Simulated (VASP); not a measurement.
Runs of VASP 6.6.1 on NbW. The structure is that of space group Fm-3m (No. 225), or close to it. The cells are those of the table. 

```csv
task,level,cell,gap on the mesh (eV),pressure (GPa)
single point,PBE,"a = 3.764 Å, angles 60.0°, 2 atoms",none,(a)
single point,PBE,"a = 3.839 Å, angles 60.0°, 2 atoms",none,-6.2
single point,PBE,"a = 3.814 Å, angles 60.0°, 2 atoms",none,-3.2
relaxation of cell and atoms,PBEsol+D4,"relaxed from a = 3.789 Å, angles 60.0°, 2 atoms",none,0.0
single point,PBEsol,"a = 3.713 Å, angles 60.0°, 2 atoms",none,5.2
```

Alike in all rows: potentials or basis VASP PAW PBE potentials, release 64 (Nb_sv, W_sv); no spin polarisation; k mesh 9 × 9 × 9; cutoff (eV) 500; smearing fermi-dirac 0.05 eV.

Q: Estimate the missing entries.

A: (a) 3.6.

Caveats: spin-orbit coupling is left out, which moves the levels of the heavy elements; the cell stands under pressure (at least some runs); the cell stands under tension (at least some runs); the PAW data sets were made with another functional, which shifts forces and pressure a little (at least some runs).

A k mesh can miss the band edges, and the runs leave out spin-orbit coupling on Nb, W.

A gap of «none» marks levels without a gap at the run's occupations.

Wall-clock times with 2 atoms in the input: PBEsol single point, 16 s; PBE single point (3 runs), 24 to 38 s each; PBEsol+D4 cell relaxation, 1.8 min. They ran on one MPI rank of Intel Xeon (Emerald Rapids) or Intel Xeon 8481C. Launch command: `mpirun -np 1 vasp_std > vasp.out`. This isn't a like-for-like benchmark. The hosts were shared with other jobs, which can slow a run.
